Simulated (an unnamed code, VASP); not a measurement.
Two plane-wave programs on BN

POSCAR

```
BN
1.0
    0.0000000000      1.8228737197      1.8228737197
    1.8228737197      0.0000000000      1.8228737197
    1.8228737197      1.8228737197      0.0000000000
B N
1 1
Direct
    0.0000000000      0.0000000000      0.0000000000
    0.2500000000      0.2500000000      0.2500000000
```

Contents of INCAR.step1:

```
ALGO = Normal
EDIFF = 1E-5
ENCUT = 1460
GGA = PE
GGA_COMPAT = F
ISMEAR = 0
LASPH = T
LCHARG = F
LREAL = F
LWAVE = T
NBANDS = 11
NELM = 120
PREC = Accurate
SIGMA = 0.01
```

Contents of INCAR.step2:

```
ALGO = Normal
EDIFF = 1E-6
ENCUT = 1460
GGA_COMPAT = F
ISIF = 2
ISMEAR = 0
ISTART = 1
LASPH = T
LCHARG = F
LMIXTAU = T
LREAL = F
LWAVE = F
METAGGA = R2SCAN
NBANDS = 11
NELM = 120
PREC = Accurate
SIGMA = 0.01
```

KPOINTS

```
k-points
0
Gamma
  12 12 12
```

Input for the unnamed code:

```yaml
crystal:
  lattice:
    - [0.0, 1.8228737197, 1.8228737197]
    - [1.8228737197, 0.0, 1.8228737197]
    - [1.8228737197, 1.8228737197, 0.0]
  atoms:
    - { symbol: B, position: [0.0, 0.0, 0.0] }
    - { symbol: "N", position: [0.25, 0.25, 0.25] }
kpoints:
  mp_grid: { grid: [12, 12, 12] }
  band_path:
    path:
      - [0.0, 0.0, 0.0]
      - [-0.5, -0.5, 0.0]
      - [-0.375, -0.375, 0.25]
      - [-0.375, 0.0, 0.375]
      - [0.0, 0.0, 0.5]
      - [-0.5, -0.25, 0.25]
      - [0.0, 0.5, 0.5]
    npoints: 1
hamiltonian:
  xc: r2scan
scf:
  occupations: { method: fixed }
  n_extra_bands: 4
output:
  forces: true
  stress: true
  eigenvalues: true
```

Change from the starting cell: hydrostatic strain +1.0%.

Alike in both runs: task single point; functional r2SCAN; k mesh 12 × 12 × 12; no spin polarisation.

|  | VASP | unnamed code |
| --- | --- | --- |
| version | VASP 6.6.1 | unnamed code |
| potentials or method | VASP PAW PBE potentials, release 64 (B_h, N_h) | plane waves, PAW |
| plane-wave cutoff (eV) | 1460 | 500 |
| occupations | gaussian, width 0.01 eV | fixed |
| valence electrons in the cell | 8 | 8 |

The unnamed code gave:

| Property | Result |
| --- | --- |
| gap on the k mesh at the Fermi level (eV) | 4.96 |
| pressure (GPa) | -11.1 |

Q: Estimate VASP's values.

A: gap on the k mesh at the Fermi level (eV): 4.96; pressure (GPa): -11.5.

VASP's potentials were made for PBE, not for r2SCAN.

Cost of the runs:

- unnamed code: 1 s of wall time on 2 threads of an AMD EPYC 7R13 (Zen 3), started by `dft run input.yaml --threads 2 --pin off --max-ram 18432MiB --backend cpu --events-out ev --progress --plain --runs-dir out`.

Each run was timed once on a shared host, so it is rough. A time includes anything else that the run computed. The unnamed code was a development build. These times show the scale of the cost.
